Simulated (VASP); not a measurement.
# CaIn15P16 (a cell with a defect) in VASP: single point with PBE

Aim: the single point of CaIn15P16 (a cell with a defect) with PBE.

All numbers are computed with VASP 6.6.1; they aren't measurements. Logs are shortened: lines on timing, memory, paths and dates and some standing lists are left out, and cuts for length are marked.

## 1. The cell of the first run

The cell holds a defect, 32 atoms: a = 10.233 Å, b = 10.233 Å, c = 10.233 Å, α = 109.47°, β = 109.47°, γ = 109.47°.

## 2. Single point, PBE, collinear spin

INCAR reads:

```
  PREC = Accurate
  ENCUT = 400
  EDIFF = 1E-6
  ISMEAR = -1
  SIGMA = 0.01
  LREAL = Auto
  LASPH = True
  NELM = 200
  ALGO = Normal
  ISIF = 2
  LWAVE = False
  LCHARG = False
  ISPIN = 2
  MAGMOM = 0 0 0 0 0 0 0 0 0 0 0 0 0 0 0 0.03 0.05 0.04 0.03 0.03 0.04 0.13 0.05 0.03 0.03 0.05 0.04 0.03 0.03 0.04 0.03 0.03
  LORBIT = 11
  NUPDOWN = 1.0
  GGA = PE
  NBANDS = 168
  GGA_COMPAT = False
```

KPOINTS reads:

```
Automatic mesh
0
Gamma
  1 1 1
```

POSCAR reads:

```
CaIn15P16
1.0
   -5.9082634705      5.9082634705     -5.9082634705
    5.9082634705      5.9082634705      5.9082634705
    5.9082634705     -5.9082634705     -5.9082634705
In Ca P
15 1 16
Direct
   -0.0070020123     -0.0075425246     -0.0074633562
   -0.0022020453      0.2509521916      0.7522684050
   -0.0016822817      0.5002526225      0.5052680824
    0.0027973067      0.7492211600      0.2565371919
    0.2511339031     -0.0022120477      0.7508470618
    0.2516574444      0.5095908763      0.2510791144
    0.2506800147      0.7527012445      0.0018588736
    0.4991817918     -0.0018928186      0.5050416686
    0.5101662900      0.2510335555      0.2512802739
    0.5043785639      0.5041695074      0.0034774253
    0.5044799652      0.7522584899      0.7580842188
    0.7489462157      0.0016154592      0.2559803599
    0.7530797618      0.2509154173      0.0026511232
    0.7520110141      0.5039867481      0.7579937893
    0.7487721150      0.7490388960      0.4999517316
    0.2471509226      0.2498783876      0.4788162673
   -0.0004981038     -0.0007765645      0.7464807172
   -0.0090843467      0.2508830918      0.5033634542
   -0.0001799007      0.4982826132      0.2538539911
    0.0033475182      0.7514853168      0.0060967673
    0.2506736298     -0.0060790956      0.5024198965
    0.2517437606      0.2510948604      0.2101756726
    0.2513142286      0.5025466209     -0.0018681246
    0.2515687488      0.7496642826      0.7528483810
    0.4981129478     -0.0010135082      0.2534732900
    0.5023050953      0.2509442198     -0.0020926080
    0.5067093333      0.5068291352      0.7581170048
    0.5028069372      0.7505714284      0.5055939678
    0.7522748398      0.0035116604      0.0064048433
    0.7489767547      0.2510895317      0.7530426357
    0.7502025756      0.5029777568      0.5055416991
    0.7525426441      0.7520260513      0.2539375804
```

Potentials or basis: VASP PAW PBE potentials, release 64 (In_d, Ca_sv, P).

On the command line:

```console
$ cat potpaw_PBE.64/In_d/POTCAR potpaw_PBE.64/Ca_sv/POTCAR potpaw_PBE.64/P/POTCAR > POTCAR
$ mpirun -np 1 vasp_gam > vasp.out
```

OUTCAR:

```text
PREC = Accurate
   ENCUT = 400
   EDIFF = 1E-6
   ISMEAR = -1
   LREAL = Auto
   LASPH = True
   NELM = 200
   ISIF = 2
   ISPIN = 2
   LORBIT = 11
   NUPDOWN = 1.0
   GGA = PE

 ion  position               nearest neighbor table
   1  0.993  0.992  0.993-  22 2.54  20 2.55  29 2.55  17 2.56
   2  0.998  0.251  0.752-  18 2.52  30 2.55  23 2.56  17 2.56
   3  0.998  0.500  0.505-  18 2.52  31 2.55  24 2.56  19 2.57
   4  0.003  0.749  0.257-  21 2.52  19 2.55  32 2.56  20 2.57
   5  0.251  0.998  0.751-  21 2.53  24 2.55  26 2.56  17 2.57
   6  0.252  0.510  0.251-  22 2.54  28 2.55  19 2.55  23 2.56
[... 24 lines left out ...]
  31  0.750  0.503  0.506-  15 2.54   9 2.55   3 2.55  14 2.57
  32  0.753  0.752  0.254-  15 2.54  10 2.55  12 2.56   4 2.56

  LATTYP: Found a body centered cubic cell.
 ALAT       =    11.8165269410

  Lattice vectors:

 A1 = (  -5.9082634705,   5.9082634705,  -5.9082634705)
 A2 = (   5.9082634705,   5.9082634705,   5.9082634705)
 A3 = (   5.9082634705,  -5.9082634705,  -5.9082634705)

Analysis of symmetry for initial positions (statically):
=====================================================================
 Subroutine PRICEL returns:
 Original cell was already a primitive cell.

 Routine SETGRP: Setting up the symmetry group for a
 body centered cubic supercell.

 Subroutine GETGRP returns: Found  1 space group operations
 (whereof  1 operations were pure point group operations)
 out of a pool of 48 trial point group operations.

The static configuration has the point symmetry C_1 .

Analysis of symmetry for dynamics (positions and initial velocities):
=====================================================================
 Subroutine PRICEL returns:
 Original cell was already a primitive cell.

 Routine SETGRP: Setting up the symmetry group for a
 body centered cubic supercell.

 Subroutine GETGRP returns: Found  1 space group operations
 (whereof  1 operations were pure point group operations)
 out of a pool of 48 trial point group operations.

The dynamic configuration has the point symmetry C_1 .

Analysis of structural, dynamic, and magnetic symmetry:
=====================================================================
 Subroutine PRICEL returns:
 Original cell was already a primitive cell.

 Routine SETGRP: Setting up the symmetry group for a
 body centered cubic supercell.

 Subroutine GETGRP returns: Found  1 space group operations
 (whereof  1 operations were pure point group operations)
 out of a pool of 48 trial point group operations.

The overall configuration has the point symmetry C_1 .

 Subroutine INISYM returns: Found  1 space group operations
 (whereof  1 operations are pure point group operations),
 and found     1 'primitive' translations

----------------------------------------------------------------------------------------

                                     Primitive cell

  volume of cell :     824.9727

  direct lattice vectors                    reciprocal lattice vectors
    -5.908263470  5.908263470 -5.908263470     0.000000000  0.084627235 -0.084627235
     5.908263470  5.908263470  5.908263470     0.084627235  0.084627235  0.000000000
     5.908263470 -5.908263470 -5.908263470     0.084627235  0.000000000 -0.084627235

  length of vectors
    10.233412515 10.233412515 10.233412515     0.119680983  0.119680983  0.119680983

  position of ions in fractional coordinates (direct lattice)
     0.992997988  0.992457475  0.992536644
     0.997797955  0.250952192  0.752268405
     0.998317718  0.500252622  0.505268082
     0.002797307  0.749221160  0.256537192
     0.251133903  0.997787952  0.750847062
     0.251657444  0.509590876  0.251079114
[... 24 lines left out ...]
     0.750202576  0.502977757  0.505541699
     0.752542644  0.752026051  0.253937580

  ion indices of the primitive-cell ions
   primitive index   ion index
                 1           1
                 2           2
                 3           3
                 4           4
                 5           5
                 6           6
[... 24 lines left out ...]
                31          31
                32          32

----------------------------------------------------------------------------------------

 KPOINTS: Automatic mesh

Automatic generation of k-mesh.
 Grid dimensions read from file:
 generate k-points for:    1    1    1

 Generating k-lattice:

  Cartesian coordinates                     Fractional coordinates (reciprocal lattice)
     0.000000000  0.084627235 -0.084627235     1.000000000  0.000000000  0.000000000
     0.084627235  0.084627235  0.000000000     0.000000000  1.000000000  0.000000000
     0.084627235  0.000000000 -0.084627235     0.000000000  0.000000000  1.000000000

  Length of vectors
     0.119680983  0.119680983  0.119680983

  Shift w.r.t. Gamma in fractional coordinates (k-lattice)
     0.000000000  0.000000000  0.000000000

 Subroutine IBZKPT returns following result:
 ===========================================

 Found      1 irreducible k-points:

 Following reciprocal coordinates:
            Coordinates               Weight
  0.000000  0.000000  0.000000      1.000000
   k-points           NKPTS =      1   k-points in BZ     NKDIM =      1   number of bands    NBANDS=    168
   number of dos      NEDOS =    301   number of ions     NIONS =     32
   total plane-waves  NPLWV = 343000
   dimension x,y,z NGX =    70 NGY =   70 NGZ =   70
   dimension x,y,z NGXF=   140 NGYF=  140 NGZF=  140
   ions per type =              15   1  16
   NGX,Y,Z   is equivalent  to a cutoff of  11.37, 11.37, 11.37 a.u.
   NGXF,Y,Z  is equivalent  to a cutoff of  22.74, 22.74, 22.74 a.u.
 SYSTEM =  unknown system
   PREC   = accura    normal or accurate (medium, high low for compatibility)
   ISTART =      0    job   : 0-new  1-cont  2-samecut
   ICHARG =      2    charge: 1-file 2-atom 10-const
   ISPIN  =      2    spin polarized calculation?
   LNONCOLLINEAR =      F non collinear calculations
   LSORBIT =      F    spin-orbit coupling
   LASPH  =      T    aspherical Exc in radial PAW
   ENCUT  =  400.0 eV  29.40 Ry    5.42 a.u.  16.69 16.69 16.69*2*pi/ulx,y,z
   NELM   =    200;   NELMIN=  2; NELMDL= -5     # of ELM steps
   EDIFF  = 0.1E-05   stopping-criterion for ELM
   LREAL  =      T    real-space projection
   EDIFFG = 0.1E-04   stopping-criterion for IOM
   NSW    =      0    number of steps for IOM
   IBRION =     -1    ionic relax: 0-MD 1-quasi-New 2-CG
   NFREE  =      0    steps in history (QN), initial steepest desc. (CG)
   ISIF   =      2    stress and relaxation
   ISYM   =      2    0-nonsym 1-usesym 2-fastsym
   POTIM  = 0.5000    time-step for ionic-motion
   TEBEG  =    0.0;   TEEND  =   0.0 temperature during run
   PSTRESS=    0.0 pullay stress
   NELECT =     285.0000    total number of electrons
   NUPDOWN=       1.0000    fix difference up-down
   EMIN   =  10.00;   EMAX   =-10.00  energy-range for DOS
   EFERMI =   0.00;   METHOD = LEGACY
   ISMEAR =    -1;   SIGMA  =   0.01  broadening in eV -4-tet -1-fermi 0-gaus
   EFERMI_NEDOS =   21; number of points for ismear=-14 and -15
   IALGO  =     38    algorithm
   IMIX   =      4    mixing-type and parameters
     AMIX     =   0.40;   BMIX     =  1.00
     AMIX_MAG =   1.60;   BMIX_MAG =  1.00
  volume/ion in A,a.u.               =      25.78       173.97
  Fermi-wavevector in a.u.,A,eV,Ry     =   1.148709  2.170745 17.953320  1.319532
  Thomas-Fermi vector in A             =   2.285382
   LORBIT       =     11    0 simple, 1 ext, 2 COOP (PROOUT), +10 PAW based schemes
   GGA     = PE    functional components
   LHFCALC =     F    Hartree Fock is set to
   AEXX    =    0.0000 exact exchange contribution
   IVDW    =     0    specifies the selected vdW correction
   LEPSILON=     F    determine dielectric tensor
   LRPA    =     F    only Hartree local field effects (RPA)
 spin polarized calculation
  energy-cutoff  :      400.00
  volume of cell :      824.97
 maximum number of plane-waves:      7458
 NGX is ok and might be reduce to    70
   NGX = 33   NGY = 33   NGZ = 33

 number of electron     285.0000021 magnetization       0.9999937

 Free energy of the ion-electron system (eV)
  ---------------------------------------------------
  ext. energy  EPLUGINS =         0.00000000
  ---------------------------------------------------
  free energy    TOTEN  =      -131.17634436 eV

  energy without entropy =     -131.17430925  energy(sigma->0) =     -131.17532680

 E-fermi :   4.8982     XC(G=0):  -9.1236

 val. band max:        4.8545255903   @ k =   0.0000   0.0000   0.0000
 cond. band min:       4.9374719561   @ k =   0.0000   0.0000   0.0000
 fundamental gap:      0.0829463658
 Fermi energy:         5.0946872016

 spin component 1

 k-point     1 :       0.0000    0.0000    0.0000
  band No.  band energies     occupation
      1     -34.9277      1.00000
      2     -16.0183      1.00000
      3     -16.0164      1.00000
      4     -16.0108      1.00000
      5      -9.5371      1.00000
      6      -9.5368      1.00000
[... 146 lines left out ...]
    153       7.7082      0.00000
    154       7.7464      0.00000
 Fermi energy:         4.8982084937

 spin component 2

 k-point     1 :       0.0000    0.0000    0.0000
  band No.  band energies     occupation
      1     -34.9080      1.00000
      2     -16.0053      1.00000
      3     -16.0016      1.00000
      4     -15.9726      1.00000
      5      -9.5320      1.00000
      6      -9.5318      1.00000
[... 146 lines left out ...]
    153       7.7408      0.00000
    154       7.7658      0.00000
 [bands above 154 left out]

------------------------ aborting loop because EDIFF is reached ----------------------------------------

  FORCE on cell =-STRESS in cart. coord.  units (eV):
  Direction    XX          YY          ZZ          XY          YZ          ZX
  --------------------------------------------------------------------------------------
  -------------------------------------------------------------------------------------
  Total       13.2445890     13.1967109     13.4476158      1.0224640     -0.9326129      0.9608560
  in kB       25.7222833     25.6292993     26.1165811      1.9857248     -1.8112251      1.8660760
  external PRESSURE =      25.8227212 kB  Pullay stress =       0.0000000 kB

 VOLUME and BASIS-vectors are now :
 -----------------------------------------------------------------------------
  energy-cutoff  :      400.00
  volume of cell :      824.97
      direct lattice vectors                 reciprocal lattice vectors
    -5.908263470  5.908263470 -5.908263470     0.000000000  0.084627235 -0.084627235
     5.908263470  5.908263470  5.908263470     0.084627235  0.084627235  0.000000000
     5.908263470 -5.908263470 -5.908263470     0.084627235  0.000000000 -0.084627235

 POSITION                                       TOTAL-FORCE (eV/Angst)
 -----------------------------------------------------------------------------------
      5.86097      5.86643     -5.86736         0.066633      0.205388     -0.069724
      0.03204      2.93334     -8.85716         0.013347     -0.013785     -0.017057
      0.04256      5.86869     -5.92796         0.032194     -0.093320     -0.029208
      5.92576      2.92743      2.89438         0.019632     -0.036409     -0.071282
      8.84763      2.94276     -0.02477         0.023868     -0.009458     -0.010885
      3.00738      3.01421      0.04050        -0.200777     -0.062639     -0.071138
[... 24 lines left out ...]
      1.52620      4.41725     -4.44754        -0.054758      0.011189     -0.004892
      1.49728      7.38906     -1.50338        -0.065539      0.045986      0.061989
 -----------------------------------------------------------------------------------
    total drift:                                0.002273     -0.003484     -0.000413

  FREE ENERGIE OF THE ION-ELECTRON SYSTEM (eV)
  ---------------------------------------------------
  free  energy   TOTEN  =      -131.1763443590 eV

  energy  without entropy=     -131.1743092472  energy(sigma->0) =     -131.17532680

 total charge

# of ion       s       p       d       tot
------------------------------------------
    1        0.816   0.752   9.900  11.467
    2        0.816   0.751   9.900  11.467
    3        0.817   0.754   9.901  11.471
    4        0.817   0.754   9.901  11.471
    5        0.816   0.749   9.900  11.465
    6        0.816   0.752   9.900  11.467
[... 24 lines left out ...]
   31        1.015   1.509   0.000   2.524
   32        1.015   1.509   0.000   2.524
--------------------------------------------------
tot         30.585  41.364 148.804 220.753

 magnetization (x)

# of ion       s       p       d       tot
------------------------------------------
    1       -0.002  -0.000   0.005   0.002
    2       -0.002   0.001   0.003   0.003
    3       -0.001  -0.000   0.003   0.002
    4       -0.001   0.000   0.003   0.002
    5       -0.002   0.001   0.003   0.002
    6       -0.002  -0.000   0.005   0.002
[... 24 lines left out ...]
   31        0.001   0.020   0.000   0.020
   32        0.001   0.023   0.000   0.024
--------------------------------------------------
tot         -0.007   0.473   0.074   0.541
```

It took 8.9 min on 1 thread of Intel Xeon 8259CL, shared host; peak memory 0.95 GiB.

Results:

```yaml
Free_energy: -131.1763 eV
Pressure: 2.6 GPa
Largest_force: 0.328 eV/Å
Net_moment: 1.00 μB per cell
Site_moments: In +0.00; Ca +0.03; P +0.04, +0.03, +0.02, +0.10 (each value once) μB
Valence_electrons_inside_the_program's_atomic_spheres: In 11.47, 11.46, 11.48 (each value once); Ca 8.21; P 2.52, 2.55, 2.54 (each value once)
```

Forces on the atoms (eV/Å):
```
In   0.067  0.205 -0.070
In   0.013 -0.014 -0.017
In   0.032 -0.093 -0.029
In   0.020 -0.036 -0.071
In   0.024 -0.009 -0.011
In  -0.201 -0.063 -0.071
In  -0.010 -0.050 -0.064
In   0.023 -0.058 -0.034
In   0.066 -0.064  0.200
In   0.007 -0.038 -0.012
In   0.038 -0.016 -0.069
In   0.092 -0.033 -0.024
In   0.056 -0.052  0.018
In   0.058 -0.020 -0.032
In   0.056  0.008 -0.064
Ca  -0.009  0.024 -0.007
P   -0.049 -0.031  0.047
P   -0.133  0.136 -0.053
P    0.002  0.057  0.014
P    0.006 -0.013  0.072
P    0.061  0.111  0.116
P    0.190 -0.201 -0.177
P    0.031  0.050  0.048
P   -0.036  0.059  0.062
P   -0.013  0.051 -0.003
P   -0.038  0.049 -0.039
P   -0.111 -0.057  0.113
P    0.005 -0.001  0.064
P   -0.067 -0.013  0.004
P   -0.060  0.055  0.030
P   -0.055  0.011 -0.005
P   -0.066  0.046  0.062
```

Caveat: the k points lie up to 0.75 Å⁻¹ apart; spin-orbit coupling is left out, which moves the levels of the heavy elements; the total moment is fixed, so each spin has its own Fermi level and the state may be an excited one.
